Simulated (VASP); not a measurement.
# Sc3BP4 in VASP: further runs

Sc3BP4 is run at these levels: PBE; tasks: single point.

All numbers are computed with VASP 6.6.1; they aren't measurements. Logs are shortened: lines on timing, memory, paths and dates and some standing lists are left out, and cuts for length are marked.

## (1) The cell of the first run

It takes space group R-3m (No. 166, trigonal). Conventional cell: a = 7.255 Å, b = 7.255 Å, c = 9.197 Å, α = 90.00°, β = 90.00°, γ = 120.00°. Sc (site symmetry 2/m) has 4 P at 2.60 Å and 2 B at 2.60 Å within 3.4 Å. B (site symmetry -3m) has 6 Sc at 2.60 Å within 3.4 Å. P (site symmetry 2/m) has 4 Sc at 2.60 Å and 2 P at 2.60 Å within 3.4 Å. P (site symmetry -3m) has 6 P at 2.60 Å within 3.4 Å.

The cell was generated, and may not be a known phase.

## (2) Single point, PBE

INCAR reads:

```
SYSTEM = Sc3BP4
ALGO = Normal
EDIFF = 1E-6
ENCUT = 500
GGA = PE
GGA_COMPAT = .False.
ISIF = 2
ISMEAR = 0
LASPH = .True.
LCHARG = .False.
LREAL = .False.
LWAVE = .False.
NBANDS = 38
NELM = 120
PREC = Accurate
SIGMA = 0.2
```

KPOINTS reads:

```
k-points
0
Gamma
  3 3 3
  0 0 0
```

POSCAR reads:

```
Sc3BP4
1.0
    3.6273648523      2.0942600739      3.0655728282
   -3.6273648523      2.0942600739      3.0655728282
    0.0000000000     -4.1885201479      3.0655728282
Sc B P
3 1 4
Direct
    0.5000000000      0.5000000000      0.0000000000
    0.0000000000      0.5000000000      0.5000000000
    0.5000000000      0.0000000000      0.5000000000
    0.5000000000      0.5000000000      0.5000000000
    0.0000000000      0.0000000000      0.5000000000
    0.5000000000      0.0000000000      0.0000000000
    0.0000000000      0.5000000000      0.0000000000
    0.0000000000      0.0000000000      0.0000000000
```

Potentials or basis: VASP PAW PBE potentials, release 64 (Sc_sv, B, P).

Launch:

```console
> cat potpaw_PBE.64/Sc_sv/POTCAR potpaw_PBE.64/B/POTCAR potpaw_PBE.64/P/POTCAR > POTCAR
> mpirun -np 1 vasp_std > vasp.out
```

OUTCAR:

```text
SYSTEM = Sc3BP4
   EDIFF = 1E-6
   ENCUT = 500
   GGA = PE
   ISIF = 2
   ISMEAR = 0
   LASPH = .True.
   LREAL = .False.
   NELM = 120
   PREC = Accurate

 ion  position               nearest neighbor table
   1  0.500  0.500  0.000-   6 2.60   7 2.60   6 2.60   7 2.60   4 2.60   4 2.60
   2  0.000  0.500  0.500-   4 2.60   5 2.60   5 2.60   4 2.60   7 2.60   7 2.60
   3  0.500  0.000  0.500-   4 2.60   5 2.60   4 2.60   5 2.60   6 2.60   6 2.60
   4  0.500  0.500  0.500-   2 2.60   3 2.60   3 2.60   2 2.60   1 2.60   1 2.60
   5  0.000  0.000  0.500-   2 2.60   3 2.60   2 2.60   3 2.60   8 2.60   8 2.60
   6  0.500  0.000  0.000-   1 2.60   8 2.60   1 2.60   8 2.60   3 2.60   3 2.60
   7  0.000  0.500  0.000-   1 2.60   8 2.60   8 2.60   1 2.60   2 2.60   2 2.60
   8  0.000  0.000  0.000-   6 2.60   7 2.60   7 2.60   6 2.60   5 2.60   5 2.60

  LATTYP: Found a trigonal (rhomboedric) cell.
 ALAT       =     5.1905142129
 COS(alpha) =     0.0232313604

  Lattice vectors:

 A1 = (   3.6273648523,   2.0942600739,   3.0655728282)
 A2 = (  -3.6273648523,   2.0942600739,   3.0655728282)
 A3 = (   0.0000000000,  -4.1885201479,   3.0655728282)

Analysis of symmetry for initial positions (statically):
=====================================================================
 Subroutine PRICEL returns:
 Original cell was already a primitive cell.

 Routine SETGRP: Setting up the symmetry group for a
 trigonal (rhombohedral) supercell.

 Subroutine GETGRP returns: Found 12 space group operations
 (whereof 12 operations were pure point group operations)
 out of a pool of 12 trial point group operations.

The static configuration has the point symmetry D_3d.

Analysis of symmetry for dynamics (positions and initial velocities):
=====================================================================
 Subroutine PRICEL returns:
 Original cell was already a primitive cell.

 Routine SETGRP: Setting up the symmetry group for a
 trigonal (rhombohedral) supercell.

 Subroutine GETGRP returns: Found 12 space group operations
 (whereof 12 operations were pure point group operations)
 out of a pool of 12 trial point group operations.

The dynamic configuration has the point symmetry D_3d.

 Subroutine INISYM returns: Found 12 space group operations
 (whereof 12 operations are pure point group operations),
 and found     1 'primitive' translations

----------------------------------------------------------------------------------------

                                     Primitive cell

  volume of cell :     139.7284

  direct lattice vectors                    reciprocal lattice vectors
     3.627364852  2.094260074  3.065572828     0.137841111  0.079582602  0.108734436
    -3.627364852  2.094260074  3.065572828    -0.137841111  0.079582602  0.108734436
     0.000000000 -4.188520148  3.065572828     0.000000000 -0.159165205  0.108734436

  length of vectors
     5.190514213  5.190514213  5.190514213     0.192760836  0.192760836  0.192760836

  position of ions in fractional coordinates (direct lattice)
     0.500000000  0.500000000  0.000000000
     0.000000000  0.500000000  0.500000000
     0.500000000  0.000000000  0.500000000
     0.500000000  0.500000000  0.500000000
     0.000000000  0.000000000  0.500000000
     0.500000000  0.000000000  0.000000000
     0.000000000  0.500000000  0.000000000
     0.000000000  0.000000000  0.000000000

  ion indices of the primitive-cell ions
   primitive index   ion index
                 1           1
                 2           2
                 3           3
                 4           4
                 5           5
                 6           6
                 7           7
                 8           8

----------------------------------------------------------------------------------------

 KPOINTS: k-points

Automatic generation of k-mesh.
 Grid dimensions read from file:
 generate k-points for:    3    3    3

 Generating k-lattice:

  Cartesian coordinates                     Fractional coordinates (reciprocal lattice)
     0.045947037  0.026527534  0.036244812     0.333333333  0.000000000 -0.000000000
    -0.045947037  0.026527534  0.036244812     0.000000000  0.333333333 -0.000000000
     0.000000000 -0.053055068  0.036244812     0.000000000  0.000000000  0.333333333

  Length of vectors
     0.064253612  0.064253612  0.064253612

  Shift w.r.t. Gamma in fractional coordinates (k-lattice)
     0.000000000  0.000000000  0.000000000

 Subroutine IBZKPT returns following result:
 ===========================================

 Found      6 irreducible k-points:

 Following reciprocal coordinates:
            Coordinates               Weight
  0.000000  0.000000  0.000000      1.000000
  0.333333 -0.000000 -0.000000      6.000000
  0.333333  0.333333 -0.000000      6.000000
 -0.333333  0.333333  0.000000      6.000000
  0.333333  0.333333  0.333333      2.000000
 -0.333333  0.333333  0.333333      6.000000
   k-points           NKPTS =      6   k-points in BZ     NKDIM =      6   number of bands    NBANDS=     38
   number of dos      NEDOS =    301   number of ions     NIONS =      8
   total plane-waves  NPLWV =  64000
   dimension x,y,z NGX =    40 NGY =   40 NGZ =   40
   dimension x,y,z NGXF=    80 NGYF=   80 NGZF=   80
   ions per type =               3   1   4
   NGX,Y,Z   is equivalent  to a cutoff of  12.81, 12.81, 12.81 a.u.
   NGXF,Y,Z  is equivalent  to a cutoff of  25.62, 25.62, 25.62 a.u.
 SYSTEM =  Sc3BP4
   PREC   = accura    normal or accurate (medium, high low for compatibility)
   ISTART =      0    job   : 0-new  1-cont  2-samecut
   ICHARG =      2    charge: 1-file 2-atom 10-const
   ISPIN  =      1    spin polarized calculation?
   LNONCOLLINEAR =      F non collinear calculations
   LSORBIT =      F    spin-orbit coupling
   LASPH  =      T    aspherical Exc in radial PAW
   ENCUT  =  500.0 eV  36.75 Ry    6.06 a.u.   9.46  9.46  9.46*2*pi/ulx,y,z
   NELM   =    120;   NELMIN=  2; NELMDL= -5     # of ELM steps
   EDIFF  = 0.1E-05   stopping-criterion for ELM
   LREAL  =      F    real-space projection
   EDIFFG = 0.1E-04   stopping-criterion for IOM
   NSW    =      0    number of steps for IOM
   IBRION =     -1    ionic relax: 0-MD 1-quasi-New 2-CG
   NFREE  =      0    steps in history (QN), initial steepest desc. (CG)
   ISIF   =      2    stress and relaxation
   ISYM   =      2    0-nonsym 1-usesym 2-fastsym
   POTIM  = 0.5000    time-step for ionic-motion
   TEBEG  =    0.0;   TEEND  =   0.0 temperature during run
   PSTRESS=    0.0 pullay stress
   NELECT =      56.0000    total number of electrons
   NUPDOWN=      -1.0000    fix difference up-down
   EMIN   =  10.00;   EMAX   =-10.00  energy-range for DOS
   EFERMI =   0.00;   METHOD = LEGACY
   ISMEAR =     0;   SIGMA  =   0.20  broadening in eV -4-tet -1-fermi 0-gaus
   EFERMI_NEDOS =   21; number of points for ismear=-14 and -15
   IALGO  =     38    algorithm
   IMIX   =      4    mixing-type and parameters
     AMIX     =   0.40;   BMIX     =  1.00
     AMIX_MAG =   1.60;   BMIX_MAG =  1.00
  volume/ion in A,a.u.               =      17.47       117.87
  Fermi-wavevector in a.u.,A,eV,Ry     =   1.207006  2.280910 19.821816  1.456862
  Thomas-Fermi vector in A             =   2.342656
   LORBIT       =      0    0 simple, 1 ext, 2 COOP (PROOUT), +10 PAW based schemes
   GGA     = PE    functional components
   LHFCALC =     F    Hartree Fock is set to
   AEXX    =    0.0000 exact exchange contribution
   IVDW    =     0    specifies the selected vdW correction
   LEPSILON=     F    determine dielectric tensor
   LRPA    =     F    only Hartree local field effects (RPA)
 non-spin polarized calculation
 Gauss-broadening in eV      SIGMA  =   0.20
  energy-cutoff  :      500.00
  volume of cell :      139.73
 maximum number of plane-waves:      3563
 NGX is ok and might be reduce to    40

 number of electron      55.9999990 magnetization

 Free energy of the ion-electron system (eV)
  ---------------------------------------------------
  ext. energy  EPLUGINS =         0.00000000
  ---------------------------------------------------
  free energy    TOTEN  =       -51.22943810 eV

  energy without entropy =      -51.08640771  energy(sigma->0) =      -51.15792291

 E-fermi :   5.2756     XC(G=0): -10.5567

 val. band max:        5.2330652243   @ k =   0.3333   0.3333   0.3333
 cond. band min:       5.3194487337   @ k =   0.3333   0.3333  -0.0000
 fundamental gap:      0.0863835094
 Fermi energy:         5.2756096890

 k-point     1 :       0.0000    0.0000    0.0000
  band No.  band energies     occupation
      1     -43.4036      2.00000
      2     -43.3889      2.00000
      3     -43.3889      2.00000
      4     -22.1370      2.00000
      5     -22.1370      2.00000
      6     -22.1236      2.00000
[... 30 lines left out ...]
     37       7.7289      0.00000
     38       7.9304      0.00000

 k-point     2 :       0.3333   -0.0000   -0.0000
  band No.  band energies     occupation
      1     -43.4005      2.00000
      2     -43.3920      2.00000
      3     -43.3888      2.00000
      4     -22.1343      2.00000
      5     -22.1281      2.00000
      6     -22.1160      2.00000
[... 30 lines left out ...]
     37       8.6601      0.00000
     38       8.7636      0.00000

 k-point     3 :       0.3333    0.3333   -0.0000
  band No.  band energies     occupation
      1     -43.3982      2.00000
      2     -43.3920      2.00000
      3     -43.3910      2.00000
      4     -22.1576      2.00000
      5     -22.1273      2.00000
      6     -22.1157      2.00000
[... 30 lines left out ...]
     37       8.7299      0.00000
     38       8.9983      0.00000

 k-point     4 :      -0.3333    0.3333    0.0000
  band No.  band energies     occupation
      1     -43.3975      2.00000
      2     -43.3930      2.00000
      3     -43.3906      2.00000
      4     -22.1557      2.00000
      5     -22.1257      2.00000
      6     -22.1182      2.00000
[... 30 lines left out ...]
     37       8.7947      0.00000
     38       8.8851      0.00000

 k-point     5 :       0.3333    0.3333    0.3333
  band No.  band energies     occupation
      1     -43.3972      2.00000
      2     -43.3919      2.00000
      3     -43.3919      2.00000
      4     -22.1592      2.00000
      5     -22.1592      2.00000
      6     -22.1494      2.00000
[... 30 lines left out ...]
     37       8.7075      0.00000
     38       9.0439      0.00000

 k-point     6 :      -0.3333    0.3333    0.3333
  band No.  band energies     occupation
      1     -43.3959      2.00000
      2     -43.3932      2.00000
      3     -43.3919      2.00000
      4     -22.1610      2.00000
      5     -22.1560      2.00000
      6     -22.1454      2.00000
[... 30 lines left out ...]
     37       8.7150      0.00000
     38       8.8963      0.00000

------------------------ aborting loop because EDIFF is reached ----------------------------------------

  FORCE on cell =-STRESS in cart. coord.  units (eV):
  Direction    XX          YY          ZZ          XY          YZ          ZX
  --------------------------------------------------------------------------------------
  -------------------------------------------------------------------------------------
  Total        0.4755987      0.4755987     -0.1833044     -0.0000000      0.0000000     -0.0000000
  in kB        5.4533891      5.4533891     -2.1018354     -0.0000000      0.0000000     -0.0000000
  external PRESSURE =       2.9349809 kB  Pullay stress =       0.0000000 kB

 VOLUME and BASIS-vectors are now :
 -----------------------------------------------------------------------------
  energy-cutoff  :      500.00
  volume of cell :      139.73
      direct lattice vectors                 reciprocal lattice vectors
     3.627364852  2.094260074  3.065572828     0.137841111  0.079582602  0.108734436
    -3.627364852  2.094260074  3.065572828    -0.137841111  0.079582602  0.108734436
     0.000000000 -4.188520148  3.065572828     0.000000000 -0.159165205  0.108734436

 POSITION                                       TOTAL-FORCE (eV/Angst)
 -----------------------------------------------------------------------------------
      0.00000      2.09426      3.06557         0.000000     -0.000000     -0.000000
     -1.81368     -1.04713      3.06557        -0.000000     -0.000000     -0.000000
      1.81368     -1.04713      3.06557         0.000000      0.000000      0.000000
      0.00000     -0.00000      4.59836         0.000000     -0.000000     -0.000000
      0.00000     -2.09426      1.53279         0.000000     -0.000000     -0.000000
      1.81368      1.04713      1.53279         0.000000     -0.000000     -0.000000
     -1.81368      1.04713      1.53279         0.000000     -0.000000     -0.000000
      0.00000      0.00000      0.00000         0.000000     -0.000000     -0.000000
 -----------------------------------------------------------------------------------
    total drift:                               -0.000000      0.000000     -0.000000

  FREE ENERGIE OF THE ION-ELECTRON SYSTEM (eV)
  ---------------------------------------------------
  free  energy   TOTEN  =       -51.2294381029 eV

  energy  without entropy=      -51.0864077075  energy(sigma->0) =      -51.15792291
```

Run time: 91 s. Hardware: 1 thread of Intel Xeon 8481C, shared host; peak memory 0.24 GiB.

What came out:

| Property | Result |
| --- | --- |
| Free energy | -51.2294 eV |
| Pressure | 0.3 GPa |
| Band gap on the k mesh | zero (bands 28 and 29 overlap by 0.71 eV) |

Stress tensor (GPa, compression positive):
```
 0.55  0.00  0.00
 0.00  0.55  0.00
 0.00  0.00 -0.21
```

Caveat: the k points lie up to 0.40 Å⁻¹ apart, too coarse for converged energies and pressures of a metal.

## (3) Single point, PBE

This run uses another cell than the first one, of 17.70 Å³/atom.

INCAR, as its differences from that of step 2:

```diff
@@ -9,4 +9,6 @@
 LASPH = .True.
-LCHARG = .False.
+LCHARG = .True.
+LELF = .True.
 LREAL = .False.
+LVHAR = .True.
 LWAVE = .False.
```

KPOINTS is that of step 2.

POSCAR reads:

```
Sc3BP4
1.0
    3.6680414299      2.1177447083      3.0381374776
   -3.6680414299      2.1177447083      3.0381374776
    0.0000000000     -4.2354894126      3.0381374804
Sc B P
3 1 4
Direct
    0.0000000000      0.0000000000      0.5000000000
    0.5000000000      0.0000000000      0.0000000000
    0.0000000000      0.5000000000      0.0000000000
    0.5000000000      0.5000000000      0.5000000000
    0.5000000000      0.5000000000      0.0000000000
    0.0000000000      0.5000000000      0.5000000000
    0.5000000000      0.0000000000      0.5000000000
    0.0000000000      0.0000000000      0.0000000000
```

Potentials or basis: VASP PAW PBE potentials, release 64 (Sc_sv, B, P).

Launch:

```console
> cat potpaw_PBE.64/Sc_sv/POTCAR potpaw_PBE.64/B/POTCAR potpaw_PBE.64/P/POTCAR > POTCAR
> mpirun -np 1 vasp_std > vasp.out
```

It took 53 s on 1 thread of Intel Xeon (Emerald Rapids), shared host; peak memory 0.24 GiB.

It converged, with:

| Quantity | Value |
| --- | --- |
| Free energy | -51.1891 eV |
| Pressure | 0.3 GPa |
| Band gap on the k mesh | zero (bands 28 and 29 overlap by 0.15 eV) |

Stress tensor (GPa, compression positive):
```
 0.42  0.00  0.00
 0.00  0.42  0.00
 0.00  0.00 -0.06
```

Levels at points of the mesh, in eV from the Fermi level:
| k point | band 26 | band 27 | band 28 | band 29 | band 30 | band 31 |
| --- | --- | --- | --- | --- | --- | --- |
| (0.00, 0.00, 0.00) | -0.48 | -0.08 | -0.06 | -0.06 | 0.94 | 1.08 |

Caveat: the k points lie up to 0.40 Å⁻¹ apart; semilocal functionals underestimate gaps, and a narrow one can read as zero.

## (4) Single point, PBE

This run uses another cell than the first one, of 17.81 Å³/atom.

INCAR reads:

```
PREC = Accurate
ENCUT = 500
EDIFF = 1E-6
ISMEAR = 0
SIGMA = 0.2
LREAL = False
LASPH = True
NELM = 120
ALGO = Normal
ISIF = 2
LWAVE = False
LCHARG = False
GGA = PE
NBANDS = 38
GGA_COMPAT = False
```

KPOINTS reads:

```
Automatic mesh
0
Gamma
  3 3 3
```

POSCAR reads:

```
Sc3BP4
1.0
    5.2233440499      0.0000000000      0.0000000000
    0.0000000000      5.2233440499      0.0000000000
    0.0000000000      0.0000000000      5.2233440499
Sc B P
3 1 4
Direct
    0.5000000000      0.0000000000      0.5000000000
    0.5000000000      0.5000000000      0.0000000000
    0.0000000000      0.5000000000      0.5000000000
    0.0000000000      0.0000000000      0.0000000000
    0.5000000000      0.0000000000      0.0000000000
    0.5000000000      0.5000000000      0.5000000000
    0.0000000000      0.5000000000      0.0000000000
    0.0000000000      0.0000000000      0.5000000000
```

Launch:

```console
> cat potpaw_PBE.64/Sc_sv/POTCAR potpaw_PBE.64/B/POTCAR potpaw_PBE.64/P/POTCAR > POTCAR
> mpirun -np 1 vasp_std > vasp.out
```

It took 32 s on 1 thread of Intel Xeon 8481C, shared host; peak memory 0.24 GiB.

It converged, with:

| Property | Result |
| --- | --- |
| Free energy | -51.1913 eV |
| Pressure | -0.3 GPa |
| Band gap on the k mesh | zero (bands 28 and 29 overlap by 0.09 eV) |

Levels at points of the mesh, in eV from the Fermi level:
| k point | band 24 | band 25 | band 26 | band 27 | band 28 | band 29 | band 30 | band 31 | band 32 | band 33 |
| --- | --- | --- | --- | --- | --- | --- | --- | --- | --- | --- |
| (0.00, 0.00, 0.00) | -0.54 | -0.54 | -0.54 | -0.06 | -0.06 | -0.06 | 1.02 | 1.02 | 1.02 | 1.96 |

Caveat: the k points lie up to 0.40 Å⁻¹ apart; semilocal functionals underestimate gaps, and a narrow one can read as zero.

## (5) Overview

| cell | gap on the mesh (eV) | pressure (GPa) |
| --- | --- | --- |
| a = 5.191 Å, angles 88.7°, 8 atoms, atomic positions A | none | 0.3 |
| a = 5.212 Å, angles 89.5°, 8 atoms, atomic positions B | none | 0.3 |
| a = 5.223 Å, 8 atoms, atomic positions B | none | -0.3 |

Alike in all rows: task single point; level PBE; potentials or basis VASP PAW PBE potentials, release 64 (Sc_sv, B, P); no spin polarisation; k mesh 3 × 3 × 3; cutoff (eV) 500; smearing gaussian 0.2 eV.

Caveats: all runs use coarse meshes; semilocal functionals underestimate gaps, and a narrow one can read as zero (at least some runs).

Absolute energies hang on the potentials; compare differences alone.

The gap in the log of VASP goes by the Fermi energy; the results here count the filled bands.